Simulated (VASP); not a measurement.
# NbH2 (R3m) in VASP: single point with r2SCAN

Aim: the single point of NbH2 with r2SCAN.

All numbers are computed with VASP 6.6.1; they aren't measurements. Logs are shortened: lines on timing, memory, paths and dates and some standing lists are left out, and cuts for length are marked.

## 1. The cell of the first run

Symmetry: R3m, No. 160, trigonal system. The conventional cell has a = 3.231 Å, b = 3.231 Å, c = 7.914 Å, α = 90.00°, β = 90.00°, γ = 120.00°. Within 2.5 Å of Nb (site symmetry 3m) lie 8 H at 1.88 to 2.03 Å. Within 2.5 Å of H (site symmetry 3m) lie 4 Nb at 1.88 to 2.01 Å and 6 H at 2.26 to 2.31 Å. H (site symmetry 3m) has 4 Nb at 1.96 to 2.03 Å and 6 H at 2.26 to 2.31 Å within 2.6 Å.

## 2. Single point, r2SCAN (shortest bond scaled by 0.95)

Contents of POSCAR:

```
NbH2
1.0
    0.0000000000      2.2845582332      2.2845582332
    2.2845582332      0.0000000000      2.2845582332
    2.2845582332      2.2845582332      0.0000000000
Nb H
1 2
Direct
   -0.0187500000      0.0062500000      0.0062500000
    0.2687500000      0.2437500000      0.2437500000
    0.7500000000      0.7500000000      0.7500000000
```

Contents of INCAR.step1:

```
SYSTEM = NbH2
PREC = Accurate ; ENCUT = 550
ISMEAR = -1 ; SIGMA = 0.05
LREAL = .False. ; LASPH = .True.
NELM = 120 ; NBANDS = 14
GGA = PE ; ALGO = Normal
EDIFF = 1E-5 ; LWAVE = .True.
LCHARG = .False. ; GGA_COMPAT = .False.
```

Contents of INCAR.step2:

```
SYSTEM = NbH2
PREC = Accurate ; ENCUT = 550
EDIFF = 1E-6 ; ISMEAR = -1
SIGMA = 0.05 ; LREAL = .False.
LASPH = .True. ; NELM = 120
ALGO = Normal ; ISIF = 2
LWAVE = .False. ; LCHARG = .False.
METAGGA = R2SCAN ; LMIXTAU = .True.
NBANDS = 14 ; ISTART = 1
GGA_COMPAT = .False.
```

Contents of KPOINTS:

```
regular mesh
0
Gamma
  10 10 10
  0 0 0
```

Potentials or basis: VASP PAW PBE potentials, release 64 (Nb_sv, H).

The run is started by

```sh
$ cat potpaw_PBE.64/Nb_sv/POTCAR potpaw_PBE.64/H/POTCAR > POTCAR
$ cp INCAR.step1 INCAR
$ mpirun -np 1 vasp_std > vasp.out
$ cp INCAR.step2 INCAR
$ mpirun -np 1 vasp_std > vasp.out
```

OUTCAR:

```text
SYSTEM = NbH2
   PREC = Accurate
   ENCUT = 550
   EDIFF = 1E-6
   ISMEAR = -1
   LREAL = .False.
   LASPH = .True.
   NELM = 120
   ISIF = 2
   METAGGA = R2SCAN
   ISTART = 1

 ion  position               nearest neighbor table
   1  0.981  0.006  0.006-   2 1.88   3 1.96   3 1.96   3 1.96
   2  0.269  0.244  0.244-   1 1.88
   3  0.750  0.750  0.750-   1 1.96   1 1.96   1 1.96

  LATTYP: Found a face centered cubic cell.
 ALAT       =     4.5691164664

  Lattice vectors:

 A1 = (   0.0000000000,   2.2845582332,   2.2845582332)
 A2 = (   2.2845582332,   0.0000000000,   2.2845582332)
 A3 = (   2.2845582332,   2.2845582332,   0.0000000000)

Analysis of symmetry for initial positions (statically):
=====================================================================
 Subroutine PRICEL returns:
 Original cell was already a primitive cell.

 Routine SETGRP: Setting up the symmetry group for a
 face centered cubic supercell.

 Subroutine GETGRP returns: Found  6 space group operations
 (whereof  6 operations were pure point group operations)
 out of a pool of 48 trial point group operations.

The static configuration has the point symmetry C_3v.

Analysis of symmetry for dynamics (positions and initial velocities):
=====================================================================
 Subroutine PRICEL returns:
 Original cell was already a primitive cell.

 Routine SETGRP: Setting up the symmetry group for a
 face centered cubic supercell.

 Subroutine GETGRP returns: Found  6 space group operations
 (whereof  6 operations were pure point group operations)
 out of a pool of 48 trial point group operations.

The dynamic configuration has the point symmetry C_3v.

 Subroutine INISYM returns: Found  6 space group operations
 (whereof  6 operations are pure point group operations),
 and found     1 'primitive' translations

----------------------------------------------------------------------------------------

                                     Primitive cell

  volume of cell :      23.8472

  direct lattice vectors                    reciprocal lattice vectors
     0.000000000  2.284558233  2.284558233    -0.218860694  0.218860694  0.218860694
     2.284558233  0.000000000  2.284558233     0.218860694 -0.218860694  0.218860694
     2.284558233  2.284558233  0.000000000     0.218860694  0.218860694 -0.218860694

  length of vectors
     3.230853237  3.230853237  3.230853237     0.379077841  0.379077841  0.379077841

  position of ions in fractional coordinates (direct lattice)
     0.981250000  0.006250000  0.006250000
     0.268750000  0.243750000  0.243750000
     0.750000000  0.750000000  0.750000000

  ion indices of the primitive-cell ions
   primitive index   ion index
                 1           1
                 2           2
                 3           3

----------------------------------------------------------------------------------------

 KPOINTS: regular mesh

Automatic generation of k-mesh.
 Grid dimensions read from file:
 generate k-points for:   10   10   10

 Generating k-lattice:

  Cartesian coordinates                     Fractional coordinates (reciprocal lattice)
    -0.021886069  0.021886069  0.021886069     0.100000000  0.000000000  0.000000000
     0.021886069 -0.021886069  0.021886069     0.000000000  0.100000000  0.000000000
     0.021886069  0.021886069 -0.021886069     0.000000000  0.000000000  0.100000000

  Length of vectors
     0.037907784  0.037907784  0.037907784

  Shift w.r.t. Gamma in fractional coordinates (k-lattice)
     0.000000000  0.000000000  0.000000000

 Subroutine IBZKPT returns following result:
 ===========================================

 Found    116 irreducible k-points:

 Following reciprocal coordinates:
            Coordinates               Weight
  0.000000  0.000000  0.000000      1.000000
  0.100000  0.000000  0.000000      2.000000
  0.000000  0.100000  0.000000      6.000000
  0.200000  0.000000  0.000000      2.000000
  0.000000  0.200000  0.000000      6.000000
  0.300000  0.000000  0.000000      2.000000
[... 16 lines left out ...]
  0.000000  0.500000  0.100000     12.000000
  0.100000  0.000000  0.500000      6.000000
 [... further k-points ...]
   k-points           NKPTS =    116   k-points in BZ     NKDIM =    116   number of bands    NBANDS=     14
   number of dos      NEDOS =    301   number of ions     NIONS =      3
   total plane-waves  NPLWV =  21952
   dimension x,y,z NGX =    28 NGY =   28 NGZ =   28
   dimension x,y,z NGXF=    56 NGYF=   56 NGZF=   56
   ions per type =               1   2
   NGX,Y,Z   is equivalent  to a cutoff of  14.41, 14.41, 14.41 a.u.
   NGXF,Y,Z  is equivalent  to a cutoff of  28.82, 28.82, 28.82 a.u.
 SYSTEM =  NbH2
   PREC   = accura    normal or accurate (medium, high low for compatibility)
   ISTART =      1    job   : 0-new  1-cont  2-samecut
   ICHARG =      0    charge: 1-file 2-atom 10-const
   ISPIN  =      1    spin polarized calculation?
   LNONCOLLINEAR =      F non collinear calculations
   LSORBIT =      F    spin-orbit coupling
   LASPH  =      T    aspherical Exc in radial PAW
   ENCUT  =  550.0 eV  40.42 Ry    6.36 a.u.   6.18  6.18  6.18*2*pi/ulx,y,z
   NELM   =    120;   NELMIN=  2; NELMDL=  0     # of ELM steps
   EDIFF  = 0.1E-05   stopping-criterion for ELM
   LREAL  =      F    real-space projection
   EDIFFG = 0.1E-04   stopping-criterion for IOM
   NSW    =      0    number of steps for IOM
   IBRION =     -1    ionic relax: 0-MD 1-quasi-New 2-CG
   NFREE  =      0    steps in history (QN), initial steepest desc. (CG)
   ISIF   =      2    stress and relaxation
   ISYM   =      2    0-nonsym 1-usesym 2-fastsym
   POTIM  = 0.5000    time-step for ionic-motion
   TEBEG  =    0.0;   TEEND  =   0.0 temperature during run
   PSTRESS=    0.0 pullay stress
   NELECT =      15.0000    total number of electrons
   NUPDOWN=      -1.0000    fix difference up-down
   EMIN   =  10.00;   EMAX   =-10.00  energy-range for DOS
   EFERMI =   0.00;   METHOD = LEGACY
   ISMEAR =    -1;   SIGMA  =   0.05  broadening in eV -4-tet -1-fermi 0-gaus
   EFERMI_NEDOS =   21; number of points for ismear=-14 and -15
   IALGO  =     38    algorithm
   IMIX   =      4    mixing-type and parameters
     AMIX     =   0.40;   BMIX     =  1.00
     AMIX_MAG =   1.60;   BMIX_MAG =  1.00
  volume/ion in A,a.u.               =       7.95        53.64
  Fermi-wavevector in a.u.,A,eV,Ry     =   1.402683  2.650687 26.769748  1.967521
  Thomas-Fermi vector in A             =   2.525421
   LORBIT       =      0    0 simple, 1 ext, 2 COOP (PROOUT), +10 PAW based schemes
   METAGGA = R2SCAN    functional components
   LHFCALC =     F    Hartree Fock is set to
   AEXX    =    0.0000 exact exchange contribution
   IVDW    =     0    specifies the selected vdW correction
   LEPSILON=     F    determine dielectric tensor
   LRPA    =     F    only Hartree local field effects (RPA)
 non-spin polarized calculation
  energy-cutoff  :      550.00
  volume of cell :       23.85
 maximum number of plane-waves:       725
 NGX is ok and might be reduce to    28
   NGX = 13   NGY = 13   NGZ = 13

 number of electron      15.0000000 magnetization

 Free energy of the ion-electron system (eV)
  ---------------------------------------------------
  ext. energy  EPLUGINS =         0.00000000
  ---------------------------------------------------
  free energy    TOTEN  =       -32.54779393 eV

  energy without entropy =      -32.54312209  energy(sigma->0) =      -32.54545801

 E-fermi :   9.9963     XC(G=0): -12.9148

 val. band max:        9.9918211052   @ k =  -0.2000   0.2000   0.0000
 cond. band min:      10.1699181755   @ k =  -0.2000   0.2000   0.0000
 fundamental gap:      0.1780970703
 Fermi energy:         9.9963355469

 k-point     1 :       0.0000    0.0000    0.0000
  band No.  band energies     occupation
      1     -47.3309      2.00000
      2     -22.3879      2.00000
      3     -22.3761      2.00000
      4     -22.3761      2.00000
      5      -1.3006      2.00000
      6       7.8605      2.00000
      7       8.6368      2.00000
      8       8.6368      2.00000
      9       9.2646      2.00000
     10      11.3355      0.00000
     11      11.3355      0.00000
     12      22.7104      0.00000
     13      24.0534      0.00000
     14      24.0534      0.00000

 k-point     2 :       0.1000    0.0000    0.0000
  band No.  band energies     occupation
      1     -47.3222      2.00000
      2     -22.4605      2.00000
      3     -22.3847      2.00000
      4     -22.3847      2.00000
      5      -1.0144      2.00000
      6       6.4489      2.00000
      7       8.7789      2.00000
      8       8.7789      2.00000
      9      11.0267      0.00000
     10      11.2235      0.00000
     11      11.2235      0.00000
     12      20.9640      0.00000
     13      24.5987      0.00000
     14      24.5987      0.00000

 k-point     3 :       0.0000    0.1000    0.0000
  band No.  band energies     occupation
      1     -47.3223      2.00000
      2     -22.4492      2.00000
      3     -22.3949      2.00000
      4     -22.3846      2.00000
      5      -1.0238      2.00000
      6       6.5133      2.00000
      7       8.7140      2.00000
      8       8.7727      2.00000
      9      11.0077      0.00000
     10      11.2284      0.00000
     11      11.2287      0.00000
     12      20.9624      0.00000
     13      24.5988      0.00000
     14      24.6035      0.00000
[... 324 lines left out ...]
 k-point    23 :       0.0000    0.5000    0.1000
  band No.  band energies     occupation
      1     -47.2373      2.00000
      2     -23.0604      2.00000
      3     -22.5132      2.00000
      4     -22.4864      2.00000
      5       1.3048      2.00000
      6       4.3385      2.00000
      7       8.4151      2.00000
      8       9.0384      2.00000
      9      12.6839      0.00000
     10      12.7886      0.00000
     11      16.0277      0.00000
     12      16.4315      0.00000
     13      20.9810      0.00000
     14      22.6972      0.00000

 k-point    24 :       0.1000    0.0000    0.5000
  band No.  band energies     occupation
      1     -47.2373      2.00000
      2     -23.0592      2.00000
      3     -22.5221      2.00000
      4     -22.4789      2.00000
      5       1.3137      2.00000
      6       4.3229      2.00000
      7       8.4234      2.00000
      8       9.0243      2.00000
      9      12.7375      0.00000
     10      12.7629      0.00000
     11      16.0273      0.00000
     12      16.4290      0.00000
     13      20.9131      0.00000
     14      22.7416      0.00000

 [... further k-points ...]

------------------------ aborting loop because EDIFF is reached ----------------------------------------

  FORCE on cell =-STRESS in cart. coord.  units (eV):
  Direction    XX          YY          ZZ          XY          YZ          ZX
  --------------------------------------------------------------------------------------
  -------------------------------------------------------------------------------------
  Total       -0.3706323     -0.3706323     -0.3706323     -0.1803866      0.1803866     -0.1803866
  in kB      -24.9010224    -24.9010224    -24.9010224    -12.1193186     12.1193186    -12.1193186
  external PRESSURE =     -24.9010224 kB  Pullay stress =       0.0000000 kB

 VOLUME and BASIS-vectors are now :
 -----------------------------------------------------------------------------
  energy-cutoff  :      550.00
  volume of cell :       23.85
      direct lattice vectors                 reciprocal lattice vectors
     0.000000000  2.284558233  2.284558233    -0.218860694  0.218860694  0.218860694
     2.284558233  0.000000000  2.284558233     0.218860694 -0.218860694  0.218860694
     2.284558233  2.284558233  0.000000000     0.218860694  0.218860694 -0.218860694

 POSITION                                       TOTAL-FORCE (eV/Angst)
 -----------------------------------------------------------------------------------
      0.02856      2.25600      2.25600        -0.378157      0.378157      0.378157
      1.11372      1.17084      1.17084         0.311997     -0.311997     -0.311997
      3.42684      3.42684      3.42684         0.066160     -0.066160     -0.066160
 -----------------------------------------------------------------------------------
    total drift:                                0.000059     -0.000059     -0.000059

  FREE ENERGIE OF THE ION-ELECTRON SYSTEM (eV)
  ---------------------------------------------------
  free  energy   TOTEN  =       -32.5477939272 eV

  energy  without entropy=      -32.5431220917  energy(sigma->0) =      -32.54545801
```

It took 7.2 min on 1 thread of Intel Xeon 8481C, shared host; peak memory 0.19 GiB.

Results:

```
Free energy            : -32.5478 eV
Pressure               : -2.5 GPa
Largest force          : 0.655 eV/Å
Band gap on the k mesh : zero (an odd number of electrons rules out a gap without spin polarisation)
```

Forces on the atoms (eV/Å):
```
Nb  -0.378  0.378  0.378
H    0.312 -0.312 -0.312
H    0.066 -0.066 -0.066
```

Caveat: the cell differs from its parent crystal (shortest bond scaled by 0.95); the PAW data sets were made with another functional, which shifts forces and pressure a little; an odd number of electrons without spin polarisation forces a metal; a magnetic or distorted state may lie lower.

The gap in the log of VASP goes by the Fermi energy; the results here count the filled bands.